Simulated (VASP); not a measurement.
# Mg (P6_3/mmc) in VASP: relaxation of cell and atoms with PBEsol

Aim: the relaxation of cell and atoms of Mg with PBEsol.

Program: VASP 6.6.1. These are calculated values, not measurements. Logs are shortened: lines on timing, memory, paths and dates and some standing lists are left out, and cuts for length are marked.

## 1. The cell of the first run

Symmetry: P6_3/mmc, No. 194, hexagonal system. The conventional cell has a = 3.209 Å, b = 3.209 Å, c = 5.210 Å, α = 90.00°, β = 90.00°, γ = 120.00°. Mg (site symmetry -6m2) has 12 Mg at 3.20 to 3.21 Å within 4.2 Å.

## 2. Relaxation of cell and atoms, PBEsol

Contents of INCAR:

```
PREC = Accurate ; ENCUT = 600
EDIFF = 1E-7 ; ISMEAR = -1
SIGMA = 0.1 ; LREAL = F
LASPH = T ; NELM = 120
ALGO = Normal ; ISIF = 3
LWAVE = F ; LCHARG = F
GGA = PS ; IBRION = 2
NSW = 80 ; EDIFFG = -0.01
GGA_COMPAT = F ; NELMIN = 4
```

Contents of KPOINTS:

```
Automatic mesh
0
Gamma
  11 11 6
```

Contents of POSCAR:

```
Mg
1.0
    3.2092715325      0.0000000000      0.0000000000
   -1.6046357662      2.7793106748      0.0000000000
    0.0000000000      0.0000000000      5.2103300000
Mg
2
Direct
    0.3333333333      0.6666666667      0.2500000000
    0.6666666667      0.3333333333      0.7500000000
```

Potentials or basis: VASP PAW PBE potentials, release 64 (Mg).

Started as:

```
> cat potpaw_PBE.64/Mg/POTCAR > POTCAR
> mpirun -np 1 vasp_std > vasp.out
```

OUTCAR:

```text
PREC = Accurate
   ENCUT = 600
   EDIFF = 1E-7
   ISMEAR = -1
   LREAL = F
   LASPH = T
   NELM = 120
   ISIF = 3
   GGA = PS
   IBRION = 2
   NSW = 80
   EDIFFG = -0.01
   NELMIN = 4

 ion  position               nearest neighbor table
   1  0.333  0.667  0.250-   2 3.20   2 3.20   2 3.20   2 3.20   2 3.20   2 3.20
   2  0.667  0.333  0.750-   1 3.20   1 3.20   1 3.20   1 3.20   1 3.20   1 3.20

  LATTYP: Found a hexagonal cell.
 ALAT       =     3.2092715325
 C/A-ratio  =     1.6235242008

  Lattice vectors:

 A1 = (   3.2092715325,   0.0000000000,   0.0000000000)
 A2 = (  -1.6046357662,   2.7793106748,   0.0000000000)
 A3 = (   0.0000000000,   0.0000000000,   5.2103300000)

Analysis of symmetry for initial positions (statically):
=====================================================================
 Subroutine PRICEL returns:
 Original cell was already a primitive cell.

 Routine SETGRP: Setting up the symmetry group for a
 hexagonal supercell.

 Subroutine GETGRP returns: Found 24 space group operations
 (whereof 12 operations were pure point group operations)
 out of a pool of 24 trial point group operations.

The static configuration has the point symmetry D_3d.
 The point group associated with its full space group is D_6h.

Analysis of symmetry for dynamics (positions and initial velocities):
=====================================================================
 Subroutine PRICEL returns:
 Original cell was already a primitive cell.

 Routine SETGRP: Setting up the symmetry group for a
 hexagonal supercell.

 Subroutine GETGRP returns: Found 24 space group operations
 (whereof 12 operations were pure point group operations)
 out of a pool of 24 trial point group operations.

The dynamic configuration has the point symmetry D_3d.
 The point group associated with its full space group is D_6h.

 Subroutine INISYM returns: Found 24 space group operations
 (whereof 12 operations are pure point group operations),
 and found     1 'primitive' translations

----------------------------------------------------------------------------------------

                                     Primitive cell

  volume of cell :      46.4739

  direct lattice vectors                    reciprocal lattice vectors
     3.209271532  0.000000000  0.000000000     0.311597193  0.179900723  0.000000000
    -1.604635766  2.779310675  0.000000000     0.000000000  0.359801446  0.000000000
     0.000000000  0.000000000  5.210330000     0.000000000  0.000000000  0.191926423

  length of vectors
     3.209271532  3.209271532  5.210330000     0.359801446  0.359801446  0.191926423

  position of ions in fractional coordinates (direct lattice)
     0.333333333  0.666666667  0.250000000
     0.666666667  0.333333333  0.750000000

  ion indices of the primitive-cell ions
   primitive index   ion index
                 1           1
                 2           2

----------------------------------------------------------------------------------------

 KPOINTS: Automatic mesh

Automatic generation of k-mesh.
 Grid dimensions read from file:
 generate k-points for:   11   11    6

 Generating k-lattice:

  Cartesian coordinates                     Fractional coordinates (reciprocal lattice)
     0.028327018  0.016354611  0.000000000     0.090909091  0.000000000  0.000000000
     0.000000000  0.032709222  0.000000000     0.000000000  0.090909091  0.000000000
     0.000000000  0.000000000  0.031987737     0.000000000  0.000000000  0.166666667

  Length of vectors
     0.032709222  0.032709222  0.031987737

  Shift w.r.t. Gamma in fractional coordinates (k-lattice)
     0.000000000  0.000000000  0.000000000

 Subroutine IBZKPT returns following result:
 ===========================================

 Found     64 irreducible k-points:

 Following reciprocal coordinates:
            Coordinates               Weight
  0.000000  0.000000  0.000000      1.000000
  0.090909  0.000000  0.000000      6.000000
  0.181818 -0.000000  0.000000      6.000000
  0.272727  0.000000  0.000000      6.000000
  0.363636  0.000000  0.000000      6.000000
  0.454545  0.000000  0.000000      6.000000
[... 16 lines left out ...]
  0.090909  0.090909  0.166667     12.000000
  0.181818  0.090909  0.166667     24.000000
 [... further k-points ...]
   k-points           NKPTS =     64   k-points in BZ     NKDIM =     64   number of bands    NBANDS=      6
   number of dos      NEDOS =    301   number of ions     NIONS =      2
   total plane-waves  NPLWV =  32928
   dimension x,y,z NGX =    28 NGY =   28 NGZ =   42
   dimension x,y,z NGXF=    56 NGYF=   56 NGZF=   84
   ions per type =               2
   NGX,Y,Z   is equivalent  to a cutoff of  14.50, 14.50, 13.40 a.u.
   NGXF,Y,Z  is equivalent  to a cutoff of  29.01, 29.01, 26.80 a.u.
 SYSTEM =  unknown system
   PREC   = accura    normal or accurate (medium, high low for compatibility)
   ISTART =      0    job   : 0-new  1-cont  2-samecut
   ICHARG =      2    charge: 1-file 2-atom 10-const
   ISPIN  =      1    spin polarized calculation?
   LNONCOLLINEAR =      F non collinear calculations
   LSORBIT =      F    spin-orbit coupling
   LASPH  =      T    aspherical Exc in radial PAW
   ENCUT  =  600.0 eV  44.10 Ry    6.64 a.u.   6.41  6.41 10.41*2*pi/ulx,y,z
   NELM   =    120;   NELMIN=  4; NELMDL= -5     # of ELM steps
   EDIFF  = 0.1E-06   stopping-criterion for ELM
   LREAL  =      F    real-space projection
   EDIFFG = -.1E-01   stopping-criterion for IOM
   NSW    =     80    number of steps for IOM
   IBRION =      2    ionic relax: 0-MD 1-quasi-New 2-CG
   NFREE  =      1    steps in history (QN), initial steepest desc. (CG)
   ISIF   =      3    stress and relaxation
   ISYM   =      2    0-nonsym 1-usesym 2-fastsym
   POTIM  = 0.5000    time-step for ionic-motion
   TEBEG  =    0.0;   TEEND  =   0.0 temperature during run
   PSTRESS=    0.0 pullay stress
   NELECT =       4.0000    total number of electrons
   NUPDOWN=      -1.0000    fix difference up-down
   EMIN   =  10.00;   EMAX   =-10.00  energy-range for DOS
   EFERMI =   0.00;   METHOD = LEGACY
   ISMEAR =    -1;   SIGMA  =   0.10  broadening in eV -4-tet -1-fermi 0-gaus
   EFERMI_NEDOS =   21; number of points for ismear=-14 and -15
   IALGO  =     38    algorithm
   IMIX   =      4    mixing-type and parameters
     AMIX     =   0.40;   BMIX     =  1.00
     AMIX_MAG =   1.60;   BMIX_MAG =  1.00
  volume/ion in A,a.u.               =      23.24       156.81
  Fermi-wavevector in a.u.,A,eV,Ry     =   0.722812  1.365916  7.108458  0.522457
  Thomas-Fermi vector in A             =   1.812869
   LORBIT       =      0    0 simple, 1 ext, 2 COOP (PROOUT), +10 PAW based schemes
   GGA     = PS    functional components
   LHFCALC =     F    Hartree Fock is set to
   AEXX    =    0.0000 exact exchange contribution
   IVDW    =     0    specifies the selected vdW correction
   LEPSILON=     F    determine dielectric tensor
   LRPA    =     F    only Hartree local field effects (RPA)
 conjugate gradient relaxation of ions
 non-spin polarized calculation
  energy-cutoff  :      600.00
  volume of cell :       46.47
 maximum number of plane-waves:      1571
 NGX is ok and might be reduce to    28

--------------------------------------- Ionic step        1  -------------------------------------------

 number of electron       4.0000000 magnetization

 Free energy of the ion-electron system (eV)
  ---------------------------------------------------
  ext. energy  EPLUGINS =         0.00000000
  ---------------------------------------------------
  free energy    TOTEN  =        -3.46777045 eV

  energy without entropy =       -3.44877173  energy(sigma->0) =       -3.45827109

------------------------ aborting loop because EDIFF is reached ----------------------------------------

  FORCE on cell =-STRESS in cart. coord.  units (eV):
  Direction    XX          YY          ZZ          XY          YZ          ZX
  --------------------------------------------------------------------------------------
  -------------------------------------------------------------------------------------
  Total       -0.3449210     -0.3449210     -0.3428581     -0.0000000      0.0000000      0.0000000
  in kB      -11.8910848    -11.8910848    -11.8199660     -0.0000000      0.0000000      0.0000000
  external PRESSURE =     -11.8673786 kB  Pullay stress =       0.0000000 kB
[... 57 lines left out ...]
  energy  without entropy=       -3.4549070609  energy(sigma->0) =       -3.46405635

--------------------------------------- Ionic step        3  -------------------------------------------

 number of electron       4.0000000 magnetization

 Free energy of the ion-electron system (eV)
  ---------------------------------------------------
  ext. energy  EPLUGINS =         0.00000000
  ---------------------------------------------------
  free energy    TOTEN  =        -3.47357115 eV

  energy without entropy =       -3.45548379  energy(sigma->0) =       -3.46452747

 E-fermi :   2.6996     XC(G=0):  -8.5995

 val. band max:        2.5612824548   @ k =   0.3636   0.2727   0.5000
 cond. band min:       2.7874404956   @ k =   0.1818   0.1818   0.0000
 fundamental gap:      0.2261580408
 Fermi energy:         2.6995678791

 k-point     1 :       0.0000    0.0000    0.0000
  band No.  band energies     occupation
      1      -4.3183      2.00000
      2       0.9801      2.00000
      3       1.4648      1.99999
      4      13.7492      0.00000
      5      13.7492      0.00000
      6      13.9096      0.00000

 k-point     2 :       0.0909    0.0000    0.0000
  band No.  band energies     occupation
      1      -4.1533      2.00000
      2       1.1305      2.00000
      3       1.6246      1.99996
      4      11.2328      0.00000
      5      12.4575      0.00000
      6      13.2624      0.00000
[... 190 lines left out ...]
 k-point    24 :       0.1818    0.0909    0.1667
  band No.  band energies     occupation
      1      -3.0140      2.00000
      2       0.6409      2.00000
      3       4.1966      0.00000
      4       7.4184      0.00000
      5       9.0075      0.00000
      6      10.8757      0.00000

 [... further k-points ...]

------------------------ aborting loop because EDIFF is reached ----------------------------------------

  FORCE on cell =-STRESS in cart. coord.  units (eV):
  Direction    XX          YY          ZZ          XY          YZ          ZX
  --------------------------------------------------------------------------------------
  -------------------------------------------------------------------------------------
  Total       -0.0011314     -0.0011314     -0.0054542     -0.0000000      0.0000000      0.0000000
  in kB       -0.0403172     -0.0403172     -0.1943512     -0.0000000      0.0000000      0.0000000
  external PRESSURE =      -0.0916619 kB  Pullay stress =       0.0000000 kB
[... 17 lines left out ...]
  FREE ENERGIE OF THE ION-ELECTRON SYSTEM (eV)
  ---------------------------------------------------
  free  energy   TOTEN  =        -3.4735711489 eV

  energy  without entropy=       -3.4554837895  energy(sigma->0) =       -3.46452747

 reached required accuracy - stopping structural energy minimisation
```

It took 33 s on 1 thread of Intel Xeon (Emerald Rapids), shared host; peak memory 0.19 GiB.

Results:

| Item | Value |
| --- | --- |
| Free energy | -3.4736 eV |
| Relaxed volume | 22.48 Å³/atom |
| Relaxed cell | a = 3.174 Å, b = 3.174 Å, c = 5.153 Å, α = 90.00°, β = 90.00°, γ = 120.00° |
| Space group after relaxing (to 0.1 Å) | P6_3/mmc (No. 194) |
| Energy gained by relaxing | 2.9 meV/atom |
| Ionic steps | 3 |
| Pressure after relaxing | 0.0 GPa |
| Band gap on the k mesh | zero (bands 2 and 3 overlap by 2.11 eV) |

Step by step:
```tsv
step	energy change (eV)	largest force (eV/Å)	pressure (GPa)	volume (Å³)
1	0.0000	0.0000	-1.19	46.47
2	-0.0054	0.0000	-0.31	45.33
3	-0.0058	0.0000	-0.01	44.96
```

Final structure:
```yaml
crystal:
  lattice:
    - [3.17403, 0.00000, 0.00000]
    - [-1.58701, 2.74879, 0.00000]
    - [0.00000, 0.00000, 5.15346]
  atoms:
    - { symbol: Mg, position: [0.33333, 0.66667, 0.25000] }
    - { symbol: Mg, position: [0.66667, 0.33333, 0.75000] }
```

Caveat: the PAW data sets were made with another functional, which shifts forces and pressure a little.

The gap in the log of VASP goes by the Fermi energy; the results here count the filled bands.